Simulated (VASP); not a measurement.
# Si63Au (a cell with a defect) in VASP: single point with PBEsol

Aim: the single point of Si63Au (a cell with a defect) with PBEsol.

All numbers are computed with VASP 6.6.1; they aren't measurements. Logs are shortened: lines on timing, memory, paths and dates and some standing lists are left out, and cuts for length are marked.

### Step 1. The cell of the first run

The cell holds a defect, 64 atoms: a = 10.866 Å, b = 10.866 Å, c = 10.866 Å, α = 90.00°, β = 90.00°, γ = 90.00°.

### Step 2. Single point, PBEsol

Input file INCAR:

```
SYSTEM = Si63Au
PREC = Accurate
ENCUT = 400
EDIFF = 1E-6
ISMEAR = -1
SIGMA = 0.05
LREAL = Auto
LASPH = .True.
NELM = 120
ALGO = Normal
ISIF = 2
LWAVE = .False.
LCHARG = .False.
GGA = PS
NELECT = 262.0
ISYM = 0
NBANDS = 170
GGA_COMPAT = .False.
```

Input file KPOINTS:

```
Automatic mesh
0
Gamma
  1 1 1
  0.25 0.25 0.25
```

Input file POSCAR:

```
Si63Au
1.0
   10.8655790000      0.0000000000      0.0000000000
    0.0000000000     10.8655790000      0.0000000000
    0.0000000000      0.0000000000     10.8655790000
Si Au
63 1
Direct
    0.0002220000      0.9997980000      0.9997580000
    0.0008910000      0.0005400000      0.5018800000
    0.0009180000      0.5020620000      0.0004730000
    0.0001820000      0.4996750000      0.4995510000
    0.5023650000      0.0005940000      0.0004780000
    0.5000870000      0.9997380000      0.4996150000
    0.5000680000      0.4996720000      0.9996100000
    0.1248540000      0.1245430000      0.1244440000
    0.1248770000      0.1244040000      0.6255830000
    0.1251600000      0.6255750000      0.1244730000
    0.1241560000      0.6251330000      0.6249820000
    0.6258390000      0.1248380000      0.1245940000
    0.6253320000      0.1238560000      0.6249360000
    0.6253270000      0.6250790000      0.1237770000
    0.6334040000      0.6327610000      0.6318610000
    0.2499490000      0.2495400000      0.9988790000
    0.2469960000      0.2465350000      0.4970130000
    0.2511890000      0.7488320000      0.9992890000
    0.2527700000      0.7479230000      0.5023640000
    0.7491640000      0.2507070000      0.9993120000
    0.7482350000      0.2524780000      0.5024260000
    0.7511100000      0.7508890000      0.0003100000
    0.7538160000      0.7533990000      0.5031800000
    0.3748960000      0.3744840000      0.1232090000
    0.3701870000      0.3700500000      0.6180060000
    0.3747770000      0.8740150000      0.1250960000
    0.3779530000      0.8742030000      0.6258450000
    0.8742780000      0.3744940000      0.1250480000
    0.8747100000      0.3774900000      0.6258700000
    0.8755080000      0.8752070000      0.1257230000
    0.8776610000      0.8774660000      0.6263610000
    0.2499330000      0.9989120000      0.2493410000
    0.2510740000      0.9994740000      0.7489100000
    0.2474530000      0.4972920000      0.2470580000
    0.2529110000      0.5023000000      0.7474070000
    0.7492600000      0.9995920000      0.2504330000
    0.7511030000      0.0004480000      0.7507850000
    0.7480970000      0.5025910000      0.2525370000
    0.7534340000      0.5036010000      0.7527720000
    0.3748640000      0.1231040000      0.3743240000
    0.3748090000      0.1252640000      0.8739170000
    0.3705380000      0.6189200000      0.3704380000
    0.3780250000      0.6257860000      0.8738480000
    0.8744090000      0.1251590000      0.3742900000
    0.8755090000      0.1258280000      0.8751480000
    0.8747980000      0.6259860000      0.3773310000
    0.8775870000      0.6264330000      0.8771510000
    0.9991090000      0.2495710000      0.2493430000
    0.9999130000      0.2505440000      0.7489460000
    0.0000120000      0.7489710000      0.2504000000
    0.0007300000      0.7509060000      0.7507530000
    0.4977030000      0.2472400000      0.2472400000
    0.5025620000      0.2526830000      0.7473450000
    0.5027050000      0.7477180000      0.2526360000
    0.5040240000      0.7528820000      0.7526560000
    0.1235120000      0.3743720000      0.3742780000
    0.1256340000      0.3744480000      0.8739740000
    0.1255660000      0.8741680000      0.3742610000
    0.1263210000      0.8751340000      0.8751410000
    0.6195050000      0.3704670000      0.3705260000
    0.6262070000      0.3776050000      0.8738480000
    0.6263370000      0.8742980000      0.3773790000
    0.6266490000      0.8772400000      0.8771020000
    0.5068750000      0.5067870000      0.5071890000
```

Potentials or basis: VASP PAW PBE potentials, release 64 (Si, Au).

On the command line:

```sh
$ cat potpaw_PBE.64/Si/POTCAR potpaw_PBE.64/Au/POTCAR > POTCAR
$ mpirun -np 1 vasp_std > vasp.out
```

OUTCAR:

```text
SYSTEM = Si63Au
   PREC = Accurate
   ENCUT = 400
   EDIFF = 1E-6
   ISMEAR = -1
   LREAL = Auto
   LASPH = .True.
   NELM = 120
   ISIF = 2
   GGA = PS
   NELECT = 262.0
   ISYM = 0

 ion  position               nearest neighbor table
   1  0.000  1.000  1.000-   8 2.35  30 2.35  45 2.35  59 2.35
   2  0.001  0.001  0.502-  31 2.33   9 2.33  58 2.38  44 2.38
   3  0.001  0.502  0.000-  47 2.33  10 2.33  28 2.38  57 2.38
   4  0.000  0.500  0.500-  56 2.35  46 2.35  29 2.35  11 2.35
   5  0.502  0.001  0.000-  63 2.33  12 2.33  26 2.38  41 2.38
   6  0.500  1.000  0.500-  40 2.35  27 2.35  62 2.35  13 2.35
[... 56 lines left out ...]
  63  0.627  0.877  0.877-   5 2.33  55 2.33  37 2.35  22 2.35
  64  0.507  0.507  0.507-  15 2.37  25 2.42  42 2.43  60 2.43

IMPORTANT INFORMATION: All symmetrisations will be switched off!
NOSYMM: (Re-)initialisation of all symmetry stuff for point group C_1.

----------------------------------------------------------------------------------------

                                     Primitive cell

  volume of cell :    1282.7990

  direct lattice vectors                    reciprocal lattice vectors
    10.865579000  0.000000000  0.000000000     0.092033752  0.000000000  0.000000000
     0.000000000 10.865579000  0.000000000     0.000000000  0.092033752  0.000000000
     0.000000000  0.000000000 10.865579000     0.000000000  0.000000000  0.092033752

  length of vectors
    10.865579000 10.865579000 10.865579000     0.092033752  0.092033752  0.092033752

  position of ions in fractional coordinates (direct lattice)
     0.000222000  0.999798000  0.999758000
     0.000891000  0.000540000  0.501880000
     0.000918000  0.502062000  0.000473000
     0.000182000  0.499675000  0.499551000
     0.502365000  0.000594000  0.000478000
     0.500087000  0.999738000  0.499615000
[... 56 lines left out ...]
     0.626649000  0.877240000  0.877102000
     0.506875000  0.506787000  0.507189000

  ion indices of the primitive-cell ions
   primitive index   ion index
                 1           1
                 2           2
                 3           3
                 4           4
                 5           5
                 6           6
[... 56 lines left out ...]
                63          63
                64          64

----------------------------------------------------------------------------------------

 KPOINTS: Automatic mesh

Automatic generation of k-mesh.
 Grid dimensions read from file:
 generate k-points for:    1    1    1

 Generating k-lattice:

  Cartesian coordinates                     Fractional coordinates (reciprocal lattice)
     0.092033752  0.000000000  0.000000000     1.000000000  0.000000000  0.000000000
     0.000000000  0.092033752  0.000000000     0.000000000  1.000000000  0.000000000
     0.000000000  0.000000000  0.092033752     0.000000000  0.000000000  1.000000000

  Length of vectors
     0.092033752  0.092033752  0.092033752

  Shift w.r.t. Gamma in fractional coordinates (k-lattice)
     0.250000000  0.250000000  0.250000000

 Subroutine IBZKPT returns following result:
 ===========================================

 Found      4 irreducible k-points:

 Following reciprocal coordinates:
            Coordinates               Weight
  0.250000  0.250000  0.250000      2.000000
 -0.250000  0.250000  0.250000      2.000000
 -0.250000 -0.250000  0.250000      2.000000
  0.250000 -0.250000  0.250000      2.000000
   k-points           NKPTS =      4   k-points in BZ     NKDIM =      4   number of bands    NBANDS=    170
   number of dos      NEDOS =    301   number of ions     NIONS =     64
   total plane-waves  NPLWV = 373248
   dimension x,y,z NGX =    72 NGY =   72 NGZ =   72
   dimension x,y,z NGXF=   144 NGYF=  144 NGZF=  144
   ions per type =              63   1
   NGX,Y,Z   is equivalent  to a cutoff of  11.02, 11.02, 11.02 a.u.
   NGXF,Y,Z  is equivalent  to a cutoff of  22.03, 22.03, 22.03 a.u.
 SYSTEM =  Si63Au
   PREC   = accura    normal or accurate (medium, high low for compatibility)
   ISTART =      0    job   : 0-new  1-cont  2-samecut
   ICHARG =      2    charge: 1-file 2-atom 10-const
   ISPIN  =      1    spin polarized calculation?
   LNONCOLLINEAR =      F non collinear calculations
   LSORBIT =      F    spin-orbit coupling
   LASPH  =      T    aspherical Exc in radial PAW
   ENCUT  =  400.0 eV  29.40 Ry    5.42 a.u.  17.72 17.72 17.72*2*pi/ulx,y,z
   NELM   =    120;   NELMIN=  2; NELMDL= -5     # of ELM steps
   EDIFF  = 0.1E-05   stopping-criterion for ELM
   LREAL  =      T    real-space projection
   EDIFFG = 0.1E-04   stopping-criterion for IOM
   NSW    =      0    number of steps for IOM
   IBRION =     -1    ionic relax: 0-MD 1-quasi-New 2-CG
   NFREE  =      0    steps in history (QN), initial steepest desc. (CG)
   ISIF   =      2    stress and relaxation
   ISYM   =      0    0-nonsym 1-usesym 2-fastsym
   POTIM  = 0.5000    time-step for ionic-motion
   TEBEG  =    0.0;   TEEND  =   0.0 temperature during run
   PSTRESS=    0.0 pullay stress
   NELECT =     262.0000    total number of electrons
   NUPDOWN=      -1.0000    fix difference up-down
   EMIN   =  10.00;   EMAX   =-10.00  energy-range for DOS
   EFERMI =   0.00;   METHOD = LEGACY
   ISMEAR =    -1;   SIGMA  =   0.05  broadening in eV -4-tet -1-fermi 0-gaus
   EFERMI_NEDOS =   21; number of points for ismear=-14 and -15
   IALGO  =     38    algorithm
   IMIX   =      4    mixing-type and parameters
     AMIX     =   0.40;   BMIX     =  1.00
     AMIX_MAG =   1.60;   BMIX_MAG =  1.00
  volume/ion in A,a.u.               =      20.04       135.26
  Fermi-wavevector in a.u.,A,eV,Ry     =   0.964101  1.821886 12.646481  0.929490
  Thomas-Fermi vector in A             =   2.093703
   LORBIT       =      0    0 simple, 1 ext, 2 COOP (PROOUT), +10 PAW based schemes
   GGA     = PS    functional components
   LHFCALC =     F    Hartree Fock is set to
   AEXX    =    0.0000 exact exchange contribution
   IVDW    =     0    specifies the selected vdW correction
   LEPSILON=     F    determine dielectric tensor
   LRPA    =     F    only Hartree local field effects (RPA)
 non-spin polarized calculation
  energy-cutoff  :      400.00
  volume of cell :     1282.80
 maximum number of plane-waves:     23294
 NGX is ok and might be reduce to    70

 number of electron     261.9999981 magnetization

 Free energy of the ion-electron system (eV)
  ---------------------------------------------------
  ext. energy  EPLUGINS =         0.00000000
  ---------------------------------------------------
  free energy    TOTEN  =      -370.54147402 eV

  energy without entropy =     -370.53077378  energy(sigma->0) =     -370.53612390

 E-fermi :   5.7460     XC(G=0):  -9.5750

 val. band max:        5.5327095375   @ k =  -0.2500   0.2500   0.2500
 cond. band min:       5.9575216049   @ k =  -0.2500   0.2500   0.2500
 fundamental gap:      0.4248120674
 Fermi energy:         5.7459843247

 k-point     1 :       0.2500    0.2500    0.2500
  band No.  band energies     occupation
      1      -5.9697      2.00000
      2      -5.4377      2.00000
      3      -5.4366      2.00000
      4      -5.4203      2.00000
      5      -4.9304      2.00000
      6      -4.9294      2.00000
[... 135 lines left out ...]
    142       7.6006      0.00000
    143       7.6378      0.00000

 k-point     2 :      -0.2500    0.2500    0.2500
  band No.  band energies     occupation
      1      -5.9692      2.00000
      2      -5.4752      2.00000
      3      -5.4373      2.00000
      4      -5.3785      2.00000
      5      -4.9645      2.00000
      6      -4.9302      2.00000
[... 135 lines left out ...]
    142       7.6242      0.00000
    143       7.6346      0.00000

 k-point     3 :      -0.2500   -0.2500    0.2500
  band No.  band energies     occupation
      1      -5.9691      2.00000
      2      -5.4756      2.00000
      3      -5.4364      2.00000
      4      -5.3792      2.00000
      5      -4.9651      2.00000
      6      -4.9294      2.00000
[... 135 lines left out ...]
    142       7.6247      0.00000
    143       7.6357      0.00000

 k-point     4 :       0.2500   -0.2500    0.2500
  band No.  band energies     occupation
      1      -5.9691      2.00000
      2      -5.4754      2.00000
      3      -5.4371      2.00000
      4      -5.3785      2.00000
      5      -4.9648      2.00000
      6      -4.9300      2.00000
[... 135 lines left out ...]
    142       7.6244      0.00000
    143       7.6348      0.00000
 [bands above 143 left out]

------------------------ aborting loop because EDIFF is reached ----------------------------------------

  FORCE on cell =-STRESS in cart. coord.  units (eV):
  Direction    XX          YY          ZZ          XY          YZ          ZX
  --------------------------------------------------------------------------------------
  -------------------------------------------------------------------------------------
  Total       -7.7347611     -7.7898280     -7.9264522      2.7758730      2.6079164      2.6547455
  in kB       -9.6604835     -9.7292604     -9.8999000      3.4669818      3.2572090      3.3156971
  external PRESSURE =      -9.7632146 kB  Pullay stress =       0.0000000 kB

 VOLUME and BASIS-vectors are now :
 -----------------------------------------------------------------------------
  energy-cutoff  :      400.00
  volume of cell :     1282.80
      direct lattice vectors                 reciprocal lattice vectors
    10.865579000  0.000000000  0.000000000     0.092033752  0.000000000  0.000000000
     0.000000000 10.865579000  0.000000000     0.000000000  0.092033752  0.000000000
     0.000000000  0.000000000 10.865579000     0.000000000  0.000000000  0.092033752

 POSITION                                       TOTAL-FORCE (eV/Angst)
 -----------------------------------------------------------------------------------
      0.00241     10.86338     10.86295        -0.017665     -0.017757     -0.023140
      0.00968      0.00587      5.45322         0.002277      0.004611     -0.448488
      0.00997      5.45519      0.00514         0.002889     -0.442494     -0.001733
      0.00198      5.42926      5.42791         0.001402      0.048670      0.053022
      5.45849      0.00645      0.00519        -0.439555      0.004656      0.002277
      5.43373     10.86273      5.42861         0.047160     -0.002129      0.044879
[... 56 lines left out ...]
      6.80890      9.53172      9.53022         0.265638      0.037137      0.041426
      5.50749      5.50653      5.51090        -0.270892     -0.286511     -0.317371
 -----------------------------------------------------------------------------------
    total drift:                                0.003195      0.005368      0.009018

  FREE ENERGIE OF THE ION-ELECTRON SYSTEM (eV)
  ---------------------------------------------------
  free  energy   TOTEN  =      -370.5414740154 eV

  energy  without entropy=     -370.5307737845  energy(sigma->0) =     -370.53612390
```

It took 28 min on 1 thread of Intel Xeon 8259CL, shared host; peak memory 0.93 GiB.

Results:

- Free energy: -370.5415 eV
- Largest force: 0.685 eV/Å

Forces on the atoms (eV/Å):
```
Si  -0.018 -0.018 -0.023
Si   0.002  0.005 -0.448
Si   0.003 -0.442 -0.002
Si   0.001  0.049  0.053
Si  -0.440  0.005  0.002
Si   0.047 -0.002  0.045
Si   0.050  0.047 -0.001
Si   0.047  0.050  0.045
Si  -0.009 -0.007  0.179
Si  -0.011  0.168 -0.008
Si   0.056 -0.004 -0.004
Si   0.169 -0.013 -0.010
Si   0.004  0.063  0.004
Si  -0.003  0.002  0.061
Si   0.056  0.067  0.092
Si  -0.039 -0.035 -0.032
Si  -0.009 -0.004 -0.258
Si   0.027  0.035 -0.004
Si  -0.065 -0.027 -0.261
Si   0.038  0.030 -0.004
Si  -0.022 -0.069 -0.261
Si  -0.045 -0.052  0.015
Si  -0.055 -0.061 -0.284
Si  -0.017 -0.014 -0.018
Si   0.262  0.256  0.579
Si   0.224 -0.014  0.035
Si  -0.045  0.007 -0.064
Si  -0.013  0.221  0.037
Si   0.006 -0.041 -0.062
Si   0.034  0.029  0.027
Si   0.042  0.035  0.274
Si  -0.040 -0.029 -0.036
Si   0.027 -0.003  0.035
Si  -0.008 -0.245 -0.013
Si  -0.067 -0.261 -0.025
Si   0.036  0.001  0.026
Si  -0.048  0.021 -0.049
Si  -0.020 -0.265 -0.075
Si  -0.054 -0.275 -0.056
Si  -0.015 -0.017 -0.015
Si   0.219  0.039 -0.008
Si   0.254  0.535  0.263
Si  -0.044 -0.062  0.007
Si  -0.013  0.040  0.220
Si   0.031  0.024  0.034
Si   0.004 -0.061 -0.040
Si   0.038  0.267  0.043
Si  -0.026 -0.039 -0.038
Si   0.000  0.033  0.036
Si  -0.001  0.041  0.025
Si   0.020 -0.047 -0.045
Si  -0.237 -0.004 -0.010
Si  -0.263 -0.064 -0.026
Si  -0.256 -0.025 -0.077
Si  -0.265 -0.058 -0.056
Si  -0.021 -0.015 -0.015
Si   0.033  0.216 -0.010
Si   0.035 -0.015  0.219
Si   0.017  0.033  0.031
Si   0.518  0.254  0.260
Si  -0.064 -0.042  0.008
Si  -0.065  0.007 -0.042
Si   0.266  0.037  0.041
Au  -0.271 -0.287 -0.317
```

Caveat: the cell carries a net charge on a neutralising background, which shifts energy and pressure; the cell is charged against a uniform background, so pressure and absolute levels hang on convention; the PAW data sets were made with another functional, which shifts forces and pressure a little; spin-orbit coupling is left out, which moves the levels of the heavy elements.
